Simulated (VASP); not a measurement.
A run of VASP 6.6.1:

The input INCAR:

```
SYSTEM = PtS2
  PREC = Accurate
  ENCUT = 400
  EDIFF = 1E-6
  ISMEAR = 0
  SIGMA = 0.1
  LREAL = .False.
  LASPH = .True.
  NELM = 120
  ALGO = Normal
  ISIF = 2
  LWAVE = .False.
  LCHARG = .True.
  LDIPOL = .True.
  IDIPOL = 3
  DIPOL = 0.5 0.5 0.255
  GGA = PE
  IVDW = 12
  LELF = .True.
  LVHAR = .True.
  LVACPOTAV = .True.
  NBANDS = 18
  GGA_COMPAT = .False.
  NELMDL = -8
```

KPOINTS

```
Automatic mesh
0
Gamma
  12 12 1
  0 0 0
```

File POSCAR:

```
PtS2
1.0
    3.4284635896      0.0000000000      0.0000000000
   -1.7142317948      2.9691365645      0.0000000000
    0.0000000000      0.0000000000     23.1690059799
Pt S
1 2
Direct
    0.0000000000      0.0000000000      0.2553951387
    0.3333333333      0.6666666667      0.3165652854
    0.3333333333      0.6666666667      0.1942249920
```

Potentials or basis: VASP PAW PBE potentials, release 64 (Pt, S).

Launch:

```bash
$ cat potpaw_PBE.64/Pt/POTCAR potpaw_PBE.64/S/POTCAR > POTCAR
$ mpirun -np 1 vasp_std > vasp.out
```

Hardware: 1 thread of AMD EPYC 7R43 64-Core Processor (Zen 3) (shared host).

Question: How long does it take, and how much memory?

Answer: It took 110 s on 1 thread of AMD EPYC 7R43 64-Core Processor (Zen 3) (shared host), peak memory 0.26 GiB. Counts: scf iterations 17, k points 19.
